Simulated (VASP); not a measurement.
Here is a VASP 6.6.1 calculation.

INCAR

```
SYSTEM = Sb
  PREC = Accurate
  ENCUT = 500
  EDIFF = 1E-6
  ISMEAR = 0
  SIGMA = 0.1
  LREAL = .FALSE.
  LASPH = .TRUE.
  NELM = 120
  ALGO = Normal
  ISIF = 2
  LWAVE = .FALSE.
  LCHARG = .FALSE.
  GGA = PS
  NBANDS = 12
  GGA_COMPAT = .FALSE.
```

Contents of KPOINTS:

```
Automatic mesh
0
G
  6 6 4
  0 0 0
```

POSCAR

```
Sb
1.0
    3.2926307044      0.0000000000      0.0000000000
   -1.6463153522      2.8515018353      0.0000000000
    0.0000000000      0.0000000000      5.5545680823
Sb
2
Direct
    0.3333333333      0.6666666667      0.2500000000
    0.6666666667      0.3333333333      0.7500000000
```

Potentials or basis: VASP PAW PBE potentials, release 64 (Sb).

The run is started by

```console
$ cat potpaw_PBE.64/Sb/POTCAR > POTCAR
$ mpirun -np 1 vasp_std > vasp.out
```

(1) Predict the band gap on the k mesh.

(2) Estimate the pressure.

Answers

(1) zero (bands 5 and 6 overlap by 8.28 eV).

(2) 0.0 GPa.

Caveat: the k points lie up to 0.37 Å⁻¹ apart, too coarse for converged energies and pressures of a metal; the PAW data sets were made with another functional, which shifts forces and pressure a little; spin-orbit coupling is left out, which moves the levels of the heavy elements.

Time and hardware: the PBEsol single point behind this (2 atoms in its input) took 7.2 s (wall time) on one MPI rank of Intel Xeon 8481C. The host was shared with other jobs, which can slow a run.
